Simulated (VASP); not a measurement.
# BN (P6_3mc) in VASP: notebook

The runs below take BN through elastic constants, with PBE.

Everything below comes from runs of VASP 6.6.1. Logs are shortened: lines on timing, memory, paths and dates and some standing lists are left out, and cuts for length are marked.

## 1. The cell of the first run

It takes space group P6_3mc (No. 186, hexagonal). Conventional cell: a = 2.509 Å, b = 2.509 Å, c = 4.151 Å, α = 90.00°, β = 90.00°, γ = 120.00°. B (site symmetry 3m) has 4 N at 1.54 to 1.55 Å within 2.1 Å. Within 2.1 Å of N (site symmetry 3m) lie 4 B at 1.54 to 1.55 Å.

## 2. Elastic constants, PBE

Input file INCAR:

```
SYSTEM = BN
ALGO     = Normal         ! electronic algorithm
EDIFF    = 1E-8           ! SCF threshold, eV
ENCUT    = 600            ! plane-wave cutoff, eV
GGA      = PE             ! functional
IBRION   = 6              ! ionic algorithm
ISIF     = 3              ! what is computed and relaxed
ISMEAR   = 0              ! smearing method
LASPH    = .TRUE.         ! aspherical terms in the spheres
LCHARG   = .FALSE.        ! write CHGCAR
LREAL    = .FALSE.        ! projectors in reciprocal space
LWAVE    = .FALSE.        ! write WAVECAR
NBANDS   = 16             ! bands
NELM     = 60             ! most SCF steps
NFREE    = 2            
NSW      = 1              ! ionic steps
POTIM    = 0.015          ! step
PREC     = Accurate       ! precision mode
SIGMA    = 0.01           ! smearing width, eV
```

Input file KPOINTS:

```
k-points
0
G
  12 12 6
  0 0 0
```

Input file POSCAR:

```
BN
1.0
    2.5089342162      0.0000000000      0.0000000000
   -1.2544671081      2.1728007676      0.0000000000
    0.0000000000      0.0000000000      4.1507108050
B N
2 2
Direct
    0.6666666667      0.3333333333      0.9996059881
    0.3333333333      0.6666666667      0.4996059881
    0.6666666667      0.3333333333      0.6253940119
    0.3333333333      0.6666666667      0.1253940119
```

Potentials or basis: VASP PAW PBE potentials, release 64 (B, N).

Started as:

```bash
> cat potpaw_PBE.64/B/POTCAR potpaw_PBE.64/N/POTCAR > POTCAR
> mpirun -np 1 vasp_std > vasp.out
```

OUTCAR:

```text
SYSTEM = BN
   EDIFF = 1E-8
   ENCUT = 600
   GGA = PE
   IBRION = 6
   ISIF = 3
   ISMEAR = 0
   LASPH = .TRUE.
   LREAL = .FALSE.
   NELM = 60
   NFREE = 2
   NSW = 1
   POTIM = 0.015
   PREC = Accurate

 ion  position               nearest neighbor table
   1  0.667  0.333  1.000-   4 1.54   4 1.54   4 1.54   3 1.55
   2  0.333  0.667  0.500-   3 1.54   3 1.54   3 1.54   4 1.55
   3  0.667  0.333  0.625-   2 1.54   2 1.54   2 1.54   1 1.55
   4  0.333  0.667  0.125-   1 1.54   1 1.54   1 1.54   2 1.55

  LATTYP: Found a hexagonal cell.
 ALAT       =     2.5089342162
 C/A-ratio  =     1.6543721147

  Lattice vectors:

 A1 = (   2.5089342162,   0.0000000000,   0.0000000000)
 A2 = (  -1.2544671081,   2.1728007676,   0.0000000000)
 A3 = (   0.0000000000,   0.0000000000,   4.1507108050)

Analysis of symmetry for initial positions (statically):
=====================================================================
 Subroutine PRICEL returns:
 Original cell was already a primitive cell.

 Routine SETGRP: Setting up the symmetry group for a
 hexagonal supercell.

 Subroutine GETGRP returns: Found 12 space group operations
 (whereof  6 operations were pure point group operations)
 out of a pool of 24 trial point group operations.

The static configuration has the point symmetry C_3v.
 The point group associated with its full space group is C_6v.

Analysis of symmetry for dynamics (positions and initial velocities):
=====================================================================
 Subroutine PRICEL returns:
 Original cell was already a primitive cell.

 Routine SETGRP: Setting up the symmetry group for a
 hexagonal supercell.

 Subroutine GETGRP returns: Found 12 space group operations
 (whereof  6 operations were pure point group operations)
 out of a pool of 24 trial point group operations.

The dynamic configuration has the point symmetry C_3v.
 The point group associated with its full space group is C_6v.

 Subroutine INISYM returns: Found 12 space group operations
 (whereof  6 operations are pure point group operations),
 and found     1 'primitive' translations

----------------------------------------------------------------------------------------

                                     Primitive cell

  volume of cell :      22.6272

  direct lattice vectors                    reciprocal lattice vectors
     2.508934216  0.000000000  0.000000000     0.398575616  0.230117739  0.000000000
    -1.254467108  2.172800768  0.000000000     0.000000000  0.460235478  0.000000000
     0.000000000  0.000000000  4.150710805     0.000000000  0.000000000  0.240922591

  length of vectors
     2.508934216  2.508934216  4.150710805     0.460235478  0.460235478  0.240922591

  position of ions in fractional coordinates (direct lattice)
     0.666666667  0.333333333  0.999605988
     0.333333333  0.666666667  0.499605988
     0.666666667  0.333333333  0.625394012
     0.333333333  0.666666667  0.125394012

  ion indices of the primitive-cell ions
   primitive index   ion index
                 1           1
                 2           2
                 3           3
                 4           4

[... 114 lines left out ...]

 Free energy of the ion-electron system (eV)
  ---------------------------------------------------
  ext. energy  EPLUGINS =         0.00000000
  ---------------------------------------------------
  free energy    TOTEN  =       -34.75359092 eV

  energy without entropy =      -34.75359092  energy(sigma->0) =      -34.75359092

------------------------ aborting loop because EDIFF is reached ----------------------------------------

  FORCE on cell =-STRESS in cart. coord.  units (eV):
  Direction    XX          YY          ZZ          XY          YZ          ZX
  --------------------------------------------------------------------------------------
  -------------------------------------------------------------------------------------
  Total        3.1226099      3.1226099      3.1193421      0.0000000      0.0000000      0.0000000
  in kB      221.1040306    221.1040306    220.8726464      0.0000000      0.0000000      0.0000000
  external PRESSURE =     221.0269025 kB  Pullay stress =       0.0000000 kB
[... 95 lines left out ...]
  FREE ENERGIE OF THE ION-ELECTRON SYSTEM (eV)
  ---------------------------------------------------
  free  energy   TOTEN  =       -34.6888945409 eV

  energy  without entropy=      -34.6888945409  energy(sigma->0) =      -34.68889454

[... ionic steps 4 to 18 ...]

--------------------------------------- Ionic step       19  -------------------------------------------

 number of electron      16.0000001 magnetization

------------------------ aborting loop because EDIFF is reached ----------------------------------------
[... 71 lines left out ...]
--------------------------------------- Ionic step       21  -------------------------------------------

 number of electron      16.0000000 magnetization

 Free energy of the ion-electron system (eV)
  ---------------------------------------------------
  ext. energy  EPLUGINS =         0.00000000
  ---------------------------------------------------
  free energy    TOTEN  =       -34.74895354 eV

  energy without entropy =      -34.74895354  energy(sigma->0) =      -34.74895354

 E-fermi :   8.2233     XC(G=0): -13.0271

 val. band max:        8.0813206024   @ k =   0.0000   0.0000   0.0000
 cond. band min:      13.2949109516   @ k =   0.3333   0.3333   0.0000
 fundamental gap:      5.2135903492
 Fermi energy:         8.2232765651

 k-point     1 :       0.0000    0.0000    0.0000
  band No.  band energies     occupation
      1     -12.8078      2.00000
      2      -8.4457      2.00000
      3      -3.2159      2.00000
      4       5.8778      2.00000
      5       5.8778      2.00000
      6       7.8907      2.00000
[... 433 lines left out ...]
      3      -1.0178      2.00000
      4       0.4734      2.00000
      5       1.9428      2.00000
      6       3.6029      2.00000
[... 8 lines left out ...]
     15      24.7241      0.00000
     16      25.0808      0.00000

 [... further k-points ...]
[... 5 lines left out ...]
  --------------------------------------------------------------------------------------
  -------------------------------------------------------------------------------------
  Total        3.1653623      3.1653623      3.0881494     -0.0000000      0.0000000      0.0000000
  in kB      224.1312199    224.1312199    218.6639680     -0.0000000      0.0000000      0.0000000
  external PRESSURE =     222.3088026 kB  Pullay stress =       0.0000000 kB
[... 19 lines left out ...]
  FREE ENERGIE OF THE ION-ELECTRON SYSTEM (eV)
  ---------------------------------------------------
  free  energy   TOTEN  =       -34.7489535400 eV

  energy  without entropy=      -34.7489535400  energy(sigma->0) =      -34.74895354

 INTERNAL STRAIN TENSORS FROM STRAINED CELLS
 ============================================

 INTERNAL STRAIN TENSOR FOR ION    1 for displacements in x,y,z  (eV/Angst):
          X           Y           Z          XY          YZ          ZX
  --------------------------------------------------------------------------------
  x     0.00000    -0.00000     0.00000     4.33098     0.00000     3.97858
  y     4.34849    -4.37228     0.00000     0.00003     3.97391    -0.00001
  z     2.65814     2.66505    -3.06818     0.00011     0.00450     0.00002

 INTERNAL STRAIN TENSORS FROM DISPLACED ATOMS
 ============================================

 INTERNAL STRAIN TENSOR FOR ION    1 for displacements in x,y,z  (eV/Angst):
          X           Y           Z          XY          YZ          ZX
  --------------------------------------------------------------------------------
  x     0.00000    -0.00000    -0.00000     4.33467     0.00000     3.97711
  y     4.33467    -4.33467     0.00000    -0.00000     3.97711     0.00000
  z     2.64195     2.64195    -3.02278    -0.00000     0.00000     0.00000

 INTERNAL STRAIN TENSOR FOR ION    4 for displacements in x,y,z  (eV/Angst):
          X           Y           Z          XY          YZ          ZX
  --------------------------------------------------------------------------------
  x     0.00000     0.00000     0.00000    -6.70502    -0.00000    -3.97860
  y    -6.70502     6.70502     0.00000    -0.00000    -3.97860     0.00000
  z    -2.64646    -2.64646     3.02464     0.00000     0.00000    -0.00000

 Eigenvectors and eigenvalues of the dynamical matrix
 ----------------------------------------------------

   1 f  =   34.497505 THz   216.754217 2PiTHz 1150.712908 cm-1   142.670153 meV
             X         Y         Z           dx          dy          dz
      1.254467  0.724267  4.149075     0.000000   -0.000000   -0.643473
     -0.000000  1.448534  2.073720     0.000000   -0.000000    0.643473
      1.254467  0.724267  2.595830    -0.000000    0.000000   -0.293159
     -0.000000  1.448534  0.520474    -0.000000    0.000000    0.293159
[... 71 lines left out ...]
  12 f/i=    0.001920 THz     0.012066 2PiTHz    0.064054 cm-1     0.007942 meV
             X         Y         Z           dx          dy          dz
      1.254467  0.724267  4.149075     0.000000   -0.000000    0.466784
     -0.000000  1.448534  2.073720     0.000000   -0.000000    0.466784
      1.254467  0.724267  2.595830     0.000000   -0.000000    0.531142
     -0.000000  1.448534  0.520474     0.000000   -0.000000    0.531142

--------------------------------------------------------------------------------------------------------

 ELASTIC MODULI CONTR FROM IONIC RELAXATION (kBar)
 Direction    XX          YY          ZZ          XY          YZ          ZX
 --------------------------------------------------------------------------------
 XX        -259.8965    184.3791     43.1780     -0.0000      0.0000     -0.0000
 YY         184.3791   -259.8965     43.1780      0.0000     -0.0000      0.0000
 ZZ          43.1780     43.1780    -49.3750     -0.0000      0.0000      0.0000
 XY          -0.0000      0.0000     -0.0000   -222.1378     -0.0000     -0.0000
 YZ           0.0000     -0.0000      0.0000     -0.0000    -80.9427     -0.0000
 ZX          -0.0000      0.0000      0.0000     -0.0000     -0.0000    -80.9427
 --------------------------------------------------------------------------------

 TOTAL ELASTIC MODULI (kBar)
 Direction    XX          YY          ZZ          XY          YZ          ZX
 --------------------------------------------------------------------------------
 XX       10403.8692   1682.8800    727.7478     -0.0000      0.0000     -0.0000
 YY        1682.8800  10403.8692    727.7478      0.0000     -0.0000      0.0000
 ZZ         727.7478    727.7478  11656.1985     -0.0000      0.0000      0.0000
 XY          -0.0000      0.0000     -0.0000   4360.4946     -0.0000     -0.0000
 YZ           0.0000     -0.0000      0.0000     -0.0000   3542.4519     -0.0000
 ZX          -0.0000      0.0000      0.0000     -0.0000     -0.0000   3542.4520
 --------------------------------------------------------------------------------
```

Wall time 9.1 min (1 thread of Intel Xeon 6975P-C (Granite Rapids), shared host); peak memory 0.39 GiB.

What came out:

- Voigt bulk modulus: 453 GPa
- Highest phonon frequency at Γ, LO-TO splitting left out: 1151 cm⁻¹

Phonon frequencies in cm⁻¹ (negative: imaginary):
```tsv
q point	frequencies
(0.000, 0.000, 0.000)	0 0 0 477 477 1018 1018 1028 1081 1111 1111 1151
```

Elastic tensor in Voigt notation (GPa, in the Cartesian axes of the cell as first typed):
```
1062  190   95    0    0    0
 190 1062   95    0    0    0
  95   95 1188    0    0    0
   0    0    0  354    0    0
   0    0    0    0  354    0
   0    0    0    0    0  436
```

Clamped-ion elastic tensor (GPa):
```
1088  172   91    0    0    0
 172 1088   91    0    0    0
  91   91 1193    0    0    0
   0    0    0  362    0    0
   0    0    0    0  362    0
   0    0    0    0    0  458
```

Note on the elastic constants: the cell is under a pressure of 22.1 GPa, the mean of the first three numbers on the first "in kB" line of OUTCAR. With IBRION = 6, VASP's tables follow a convention in which the nine constants of the upper-left block (C11, C12, …, C33) lack the cell's pressure, while stability, moduli and sound speeds follow from the slopes of stress against strain, which include it. So 22.1 GPa was added to those nine, and the others, such as C44, are unchanged. That makes C11 1062 GPa in place of 1040, and the Voigt bulk modulus 453 GPa in place of 430. The table in the OUTCAR excerpt is as VASP printed it.

Caveat: the cell is under stress, which shifts elastic constants.

## 3. Elastic constants, PBE

This run uses another cell than the first one, of 5.80 Å³/atom, 1.026 times its volume.

Input file INCAR:

```
SYSTEM = BN
PREC = Accurate ; ENCUT = 600
EDIFF = 1E-8 ; ISMEAR = 0
SIGMA = 0.01 ; LREAL = .FALSE.
LASPH = .TRUE. ; NELM = 80
ALGO = Normal ; ISIF = 3
LWAVE = .FALSE. ; LCHARG = .FALSE.
GGA = PE ; NBANDS = 16
IBRION = 6 ; NFREE = 2
POTIM = 0.015 ; NSW = 1
```

Input file KPOINTS:

```
Automatic mesh
0
G
  12 12 6
  0 0 0
```

Input file POSCAR:

```
BN
1.0
    2.5305476497      0.0000000000      0.0000000000
   -1.2652738249      2.1915185502      0.0000000000
    0.0000000000      0.0000000000      4.1856537494
B N
2 2
Direct
    0.6666666667      0.3333333333      0.9997017212
    0.3333333333      0.6666666667      0.4997017212
    0.6666666667      0.3333333333      0.6252982788
    0.3333333333      0.6666666667      0.1252982788
```

Potentials or basis: VASP PAW PBE potentials, release 64 (B, N).

Started as:

```bash
> cat potpaw_PBE.64/B/POTCAR potpaw_PBE.64/N/POTCAR > POTCAR
> mpirun -np 1 vasp_std > vasp.out
```

Wall time 8.5 min (1 thread of Intel Xeon 6975P-C (Granite Rapids), shared host); peak memory 0.4 GiB.

The run converged. Its results:

```yaml
Voigt_bulk_modulus: 414 GPa
Highest_phonon_frequency_at_Γ_LO-TO_splitting_left_out: 1131 cm⁻¹
```

Phonon frequencies in cm⁻¹ (negative: imaginary):
```csv
q point,frequencies
"(0.000, 0.000, 0.000)",0 0 0 475 475 982 982 993 1047 1078 1078 1131
```

Elastic tensor in Voigt notation (GPa, in the Cartesian axes of the cell as first typed):
```
 996  160   76    0    0    0
 160  996   76    0    0    0
  76   76 1104    0    0    0
   0    0    0  343    0    0
   0    0    0    0  343    0
   0    0    0    0    0  418
```

Clamped-ion elastic tensor (GPa):
```
1014  146   74    0    0    0
 146 1014   74    0    0    0
  74   74 1105    0    0    0
   0    0    0  348    0    0
   0    0    0    0  348    0
   0    0    0    0    0  434
```

Note on the elastic constants: here the cell is under a pressure of 11.0 GPa, so 11.0 GPa was added to the nine constants of the upper-left block (C11, C12, …, C33). That makes C11 996 GPa in place of 985, and the Voigt bulk modulus 414 GPa in place of 402.

Caveat: the cell is under stress, which shifts elastic constants.
